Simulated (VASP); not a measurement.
Write the native input for VASP 6.6.1 that does the following.

- Task: single point
- Functional: HSE06
- Potentials or basis: VASP PAW PBE potentials, release 64 (In_d, Sb)
- Cutoff: 520 eV
- k mesh: 4 × 4 × 4
- Occupations: fermi-dirac, width 0.02 eV
- Spin: no spin polarisation
- Dipole correction: no
- Grid for exact exchange (PRECFOCK): Normal
- Further INCAR settings: ALGO = Normal; EDIFF = 1e-07; NBANDS = 16
- Share of exact exchange: 0.25
- Screening parameter: 0.2079 1/Å

The system is InSb.

```
In Sb
1.0
     0.03280    3.27951    3.27951
     3.27951    0.03280    3.27951
     3.27951    3.27951    0.03280
In Sb
1 1
Direct
  0.00077 0.00077 0.00077
  0.24923 0.24923 0.24923
```

This cell differs from its parent crystal: epitaxial 111 strain -1.0%.

One way to write it, as run:

POSCAR

```
InSb
1.0
    0.0327951302      3.2795130175      3.2795130175
    3.2795130175      0.0327951302      3.2795130175
    3.2795130175      3.2795130175      0.0327951302
In Sb
1 1
Direct
    0.0007748640      0.0007748640      0.0007748640
    0.2492251360      0.2492251360      0.2492251360
```

INCAR.step1

```
PREC = Accurate ; ENCUT = 520
EDIFF = 1E-5 ; ISMEAR = -1
SIGMA = 0.02 ; LREAL = F
LASPH = T ; NELM = 80
ALGO = Normal ; ISIF = 2
LWAVE = T ; LCHARG = F
NBANDS = 16 ; GGA = PE
```

INCAR.step2

```
PREC = Accurate ; ENCUT = 520
EDIFF = 1E-7 ; ISMEAR = -1
SIGMA = 0.02 ; LREAL = F
LASPH = T ; NELM = 80
ALGO = Normal ; ISIF = 2
LWAVE = F ; LCHARG = F
GGA = PE ; LHFCALC = T
HFSCREEN = 0.2079 ; PRECFOCK = Normal
NBANDS = 16 ; ISTART = 1
```

KPOINTS

```
Automatic mesh
0
Gamma
  4 4 4
```

Potentials or basis: VASP PAW PBE potentials, release 64 (In_d, Sb).

Command:

```console
$ cat potpaw_PBE.64/In_d/POTCAR potpaw_PBE.64/Sb/POTCAR > POTCAR
$ cp INCAR.step1 INCAR
$ mpirun -np 1 vasp_std > vasp.out
$ cp INCAR.step2 INCAR
$ mpirun -np 1 vasp_std > vasp.out
```

Results of the run:

The pressure is 0.1 GPa, the largest force is 0.008 eV/Å and the band gap on the k mesh is 0.38 eV.

Caveat: the cell differs from its parent crystal (epitaxial 111 strain -1.0%); the PAW data sets were made with another functional, which shifts forces and pressure a little; spin-orbit coupling is left out, which moves the levels of the heavy elements.

Wall time 49 min on 1 thread of Intel Xeon 8259CL (shared host), peak memory 0.33 GiB.
